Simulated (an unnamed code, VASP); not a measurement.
## Sr4NbO in VASP and in the unnamed code

```xyz
12
Lattice="3.5593 -0.0043 -0.1914 -0.0041 3.5572 -0.1882 -1.7651 -1.7709 30.7297" Properties=species:S:1:pos:R:3 pbc="T T T"
Sr    0.9659    0.9573    1.1390
Sr    0.1021    0.0968   17.0083
Sr   -0.3208   -0.3106   10.0285
Sr   -1.1883   -1.2014   25.3686
Sr   -0.5787   -0.5663    5.3360
Sr   -1.4509   -1.4599   20.7260
Sr    1.7097    1.7083   13.8440
Sr    0.8119    0.7969   28.7069
Nb    1.3277    1.3382    7.4933
Nb    0.4583    0.4460   22.8573
O    -0.0356   -0.0355   14.6521
O    -0.8437   -0.8506    0.7140
```

Change from the starting cell: cell x2, atoms moved at random (sigma 0.05 Å) and cell strained at random (1.5 %), then relaxed without symmetry.

Alike in both runs: functional PBE; k mesh 6 × 6 × 1; occupations gaussian, width 0.2 eV; no spin polarisation.

The unnamed code relaxed the structure, and its values are those at the end. VASP's run is a single point on that final structure, the one shown.

```csv
,VASP,unnamed code
version,VASP 6.6.1,unnamed code
potentials or method,"VASP PAW PBE potentials, release 64 (Sr_sv, Nb_sv, O)","scalar-relativistic, plane waves, PAW"
plane-wave cutoff (eV),520,420
valence electrons in the cell,118,118
```

|  | VASP | unnamed code | unnamed code less VASP |
| --- | --- | --- | --- |
| gap on the k mesh at the Fermi level (eV) | none | none | - |
| pressure (GPa) | 0.2 | 0.1 | -0.12 |
| rms of the force components (eV/Å) | 0.022 | 0.005 | -0.0179 |

A gap of «none» marks a metal or a gap that the smearing closes.

Cost of the runs:

|  | VASP | unnamed code |
| --- | --- | --- |
| wall time | not given | 298 s |
| run on | 1 core | 1 thread |
| processor | Intel Xeon 6975P-C (Granite Rapids) | AMD EPYC 9R45 (Zen 5) |
| launch command | `mpirun -np 1 vasp_std > vasp.out` | `dft run input.yaml --threads 1 --pin off --max-ram 2560MiB --backend cpu --events-out ev --progress --plain --runs-dir out` |

Each time is that of a single run on a shared host, so it is rough. The unnamed code's time covers its whole relaxation, of 15 steps. The unnamed code was a development build. These times show the scale of the cost.
